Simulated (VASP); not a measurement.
# Na in VASP: single point with LDA

Aim: the single point of Na with LDA.

Program: VASP 6.6.1. These are calculated values, not measurements. Logs are shortened: lines on timing, memory, paths and dates and some standing lists are left out, and cuts for length are marked.

## Step 1: The cell of the first run

The cell holds a molecule in a box, 1 atom: a = 15.000 Å, b = 15.500 Å, c = 16.000 Å, α = 90.00°, β = 90.00°, γ = 90.00°.

## Step 2: Single point, LDA, collinear spin

INCAR reads:

```
SYSTEM = Na
  ALGO = Normal
  EDIFF = 1E-6
  ENCUT = 400
  GGA = CA
  GGA_COMPAT = .FALSE.
  ISIF = 2
  ISMEAR = 0
  ISPIN = 2
  ISYM = 0
  LASPH = .TRUE.
  LCHARG = .FALSE.
  LORBIT = 11
  LREAL = .FALSE.
  LWAVE = .FALSE.
  MAGMOM = 1
  NBANDS = 14
  NELM = 200
  NELMDL = -8
  PREC = Accurate
  SIGMA = 0.005
```

KPOINTS reads:

```
k-points
0
G
  1 1 1
  0 0 0
```

POSCAR reads:

```
Na
1.0
   15.0000000000      0.0000000000      0.0000000000
    0.0000000000     15.5000000000      0.0000000000
    0.0000000000      0.0000000000     16.0000000000
Na
1
Direct
    0.5000000000      0.5000000000      0.5000000000
```

Potentials or basis: VASP PAW LDA potentials, release 64 (Na_pv).

Run with:

```
$ cat potpaw_LDA.64/Na_pv/POTCAR > POTCAR
$ mpirun -np 1 vasp_gam > vasp.out
```

OUTCAR:

```text
SYSTEM = Na
   EDIFF = 1E-6
   ENCUT = 400
   GGA = CA
   ISIF = 2
   ISMEAR = 0
   ISPIN = 2
   ISYM = 0
   LASPH = .TRUE.
   LORBIT = 11
   LREAL = .FALSE.
   NELM = 200
   NELMDL = -8
   PREC = Accurate

 ion  position               nearest neighbor table
   1  0.500  0.500  0.500-

IMPORTANT INFORMATION: All symmetrisations will be switched off!
NOSYMM: (Re-)initialisation of all symmetry stuff for point group C_1.

----------------------------------------------------------------------------------------

                                     Primitive cell

  volume of cell :    3720.0000

  direct lattice vectors                    reciprocal lattice vectors
    15.000000000  0.000000000  0.000000000     0.066666667  0.000000000  0.000000000
     0.000000000 15.500000000  0.000000000     0.000000000  0.064516129  0.000000000
     0.000000000  0.000000000 16.000000000     0.000000000  0.000000000  0.062500000

  length of vectors
    15.000000000 15.500000000 16.000000000     0.066666667  0.064516129  0.062500000

  position of ions in fractional coordinates (direct lattice)
     0.500000000  0.500000000  0.500000000

  ion indices of the primitive-cell ions
   primitive index   ion index
                 1           1

----------------------------------------------------------------------------------------

 KPOINTS: k-points

Automatic generation of k-mesh.
 Grid dimensions read from file:
 generate k-points for:    1    1    1

 Generating k-lattice:

  Cartesian coordinates                     Fractional coordinates (reciprocal lattice)
     0.066666667  0.000000000  0.000000000     1.000000000  0.000000000  0.000000000
     0.000000000  0.064516129  0.000000000     0.000000000  1.000000000  0.000000000
     0.000000000  0.000000000  0.062500000     0.000000000  0.000000000  1.000000000

  Length of vectors
     0.066666667  0.064516129  0.062500000

  Shift w.r.t. Gamma in fractional coordinates (k-lattice)
     0.000000000  0.000000000  0.000000000

 Subroutine IBZKPT returns following result:
 ===========================================

 Found      1 irreducible k-points:

 Following reciprocal coordinates:
            Coordinates               Weight
  0.000000  0.000000  0.000000      1.000000
   k-points           NKPTS =      1   k-points in BZ     NKDIM =      1   number of bands    NBANDS=     14
   number of dos      NEDOS =    301   number of ions     NIONS =      1
   total plane-waves  NPLWV = ******
   dimension x,y,z NGX =    98 NGY =  108 NGZ =  108
   dimension x,y,z NGXF=   196 NGYF=  216 NGZF=  216
   ions per type =               1
   NGX,Y,Z   is equivalent  to a cutoff of  10.86, 11.58, 11.22 a.u.
   NGXF,Y,Z  is equivalent  to a cutoff of  21.72, 23.17, 22.44 a.u.
 SYSTEM =  Na
   PREC   = accura    normal or accurate (medium, high low for compatibility)
   ISTART =      0    job   : 0-new  1-cont  2-samecut
   ICHARG =      2    charge: 1-file 2-atom 10-const
   ISPIN  =      2    spin polarized calculation?
   LNONCOLLINEAR =      F non collinear calculations
   LSORBIT =      F    spin-orbit coupling
   LASPH  =      T    aspherical Exc in radial PAW
   ENCUT  =  400.0 eV  29.40 Ry    5.42 a.u.  24.46 25.28 26.09*2*pi/ulx,y,z
   NELM   =    200;   NELMIN=  2; NELMDL= -8     # of ELM steps
   EDIFF  = 0.1E-05   stopping-criterion for ELM
   LREAL  =      F    real-space projection
   EDIFFG = 0.1E-04   stopping-criterion for IOM
   NSW    =      0    number of steps for IOM
   IBRION =     -1    ionic relax: 0-MD 1-quasi-New 2-CG
   NFREE  =      0    steps in history (QN), initial steepest desc. (CG)
   ISIF   =      2    stress and relaxation
   ISYM   =      0    0-nonsym 1-usesym 2-fastsym
   POTIM  = 0.5000    time-step for ionic-motion
   TEBEG  =    0.0;   TEEND  =   0.0 temperature during run
   PSTRESS=    0.0 pullay stress
   NELECT =       7.0000    total number of electrons
   NUPDOWN=      -1.0000    fix difference up-down
   EMIN   =  10.00;   EMAX   =-10.00  energy-range for DOS
   EFERMI =   0.00;   METHOD = LEGACY
   ISMEAR =     0;   SIGMA  =   0.01  broadening in eV -4-tet -1-fermi 0-gaus
   EFERMI_NEDOS =   21; number of points for ismear=-14 and -15
   IALGO  =     38    algorithm
   IMIX   =      4    mixing-type and parameters
     AMIX     =   0.40;   BMIX     =  1.00
     AMIX_MAG =   1.60;   BMIX_MAG =  1.00
  volume/ion in A,a.u.               =    3720.00     25103.80
  Fermi-wavevector in a.u.,A,eV,Ry     =   0.202113  0.381937  0.555791  0.040849
  Thomas-Fermi vector in A             =   0.958629
   LORBIT       =     11    0 simple, 1 ext, 2 COOP (PROOUT), +10 PAW based schemes
   GGA     = CA    functional components
   LHFCALC =     F    Hartree Fock is set to
   AEXX    =    0.0000 exact exchange contribution
   IVDW    =     0    specifies the selected vdW correction
   LEPSILON=     F    determine dielectric tensor
   LRPA    =     F    only Hartree local field effects (RPA)
 spin polarized calculation
 Gauss-broadening in eV      SIGMA  =   0.01
  energy-cutoff  :      400.00
  volume of cell :     3720.00
 maximum number of plane-waves:     33758
 NGX is ok and might be reduce to    98

 number of electron       6.9999995 magnetization       1.0000000

 Free energy of the ion-electron system (eV)
  ---------------------------------------------------
  ext. energy  EPLUGINS =         0.00000000
  ---------------------------------------------------
  free energy    TOTEN  =        -0.19770338 eV

  energy without entropy =       -0.19770338  energy(sigma->0) =       -0.19770338

 E-fermi :  -3.0006     XC(G=0):  -0.3826

 val. band max:       -3.0373732649   @ k =   0.0000   0.0000   0.0000
 cond. band min:      -2.0321732249   @ k =   0.0000   0.0000   0.0000
 fundamental gap:      1.0052000400
 Fermi energy:        -3.0006225024

 spin component 1

 k-point     1 :       0.0000    0.0000    0.0000
  band No.  band energies     occupation
      1     -28.6766      1.00000
      2     -28.6766      1.00000
      3     -28.6766      1.00000
      4      -3.0374      1.00000
      5      -0.8735      0.00000
      6      -0.8716      0.00000
      7      -0.8692      0.00000
      8      -0.1496      0.00000
      9       0.3358      0.00000
     10       0.3505      0.00000
     11       0.5780      0.00000
     12       0.6007      0.00000
     13       0.6148      0.00000
     14       0.6549      0.00000
 Fermi energy:        -3.0006225024

 spin component 2

 k-point     1 :       0.0000    0.0000    0.0000
  band No.  band energies     occupation
      1     -28.6051      1.00000
      2     -28.6050      1.00000
      3     -28.6050      1.00000
      4      -2.0322      0.00000
      5      -0.2280      0.00000
      6      -0.2202      0.00000
      7      -0.2111      0.00000
      8      -0.0682      0.00000
      9       0.4115      0.00000
     10       0.4373      0.00000
     11       0.6933      0.00000
     12       0.6987      0.00000
     13       0.7288      0.00000
     14       0.7627      0.00000

------------------------ aborting loop because EDIFF is reached ----------------------------------------

  FORCE on cell =-STRESS in cart. coord.  units (eV):
  Direction    XX          YY          ZZ          XY          YZ          ZX
  --------------------------------------------------------------------------------------
  -------------------------------------------------------------------------------------
  Total       -0.0462665     -0.0450905     -0.0442740     -0.0000000      0.0000000     -0.0000000
  in kB       -0.0199267     -0.0194201     -0.0190685     -0.0000000      0.0000000     -0.0000000
  external PRESSURE =      -0.0194718 kB  Pullay stress =       0.0000000 kB

 VOLUME and BASIS-vectors are now :
 -----------------------------------------------------------------------------
  energy-cutoff  :      400.00
  volume of cell :     3720.00
      direct lattice vectors                 reciprocal lattice vectors
    15.000000000  0.000000000  0.000000000     0.066666667  0.000000000  0.000000000
     0.000000000 15.500000000  0.000000000     0.000000000  0.064516129  0.000000000
     0.000000000  0.000000000 16.000000000     0.000000000  0.000000000  0.062500000

 POSITION                                       TOTAL-FORCE (eV/Angst)
 -----------------------------------------------------------------------------------
      7.50000      7.75000      8.00000        -0.000000     -0.000000      0.000000
 -----------------------------------------------------------------------------------
    total drift:                               -0.000000     -0.000000      0.000000

  FREE ENERGIE OF THE ION-ELECTRON SYSTEM (eV)
  ---------------------------------------------------
  free  energy   TOTEN  =        -0.1977033813 eV

  energy  without entropy=       -0.1977033813  energy(sigma->0) =       -0.19770338

 total charge

# of ion       s       p       d       tot
------------------------------------------
    1        0.120   5.939   0.000   6.058

 magnetization (x)

# of ion       s       p       d       tot
------------------------------------------
    1        0.120  -0.002   0.000   0.118
```

Run time: 4.2 min. Hardware: 1 thread of Intel Xeon 8481C, shared host; peak memory 1.4 GiB.

Results:

```
Free energy                                           : -0.1977 eV
Gap between the frontier levels                       : 1.01 eV
Net moment                                            : 1.00 μB per cell
Site moments                                          : Na +0.12 μB
Valence electrons inside the program's atomic spheres : Na 6.06
```
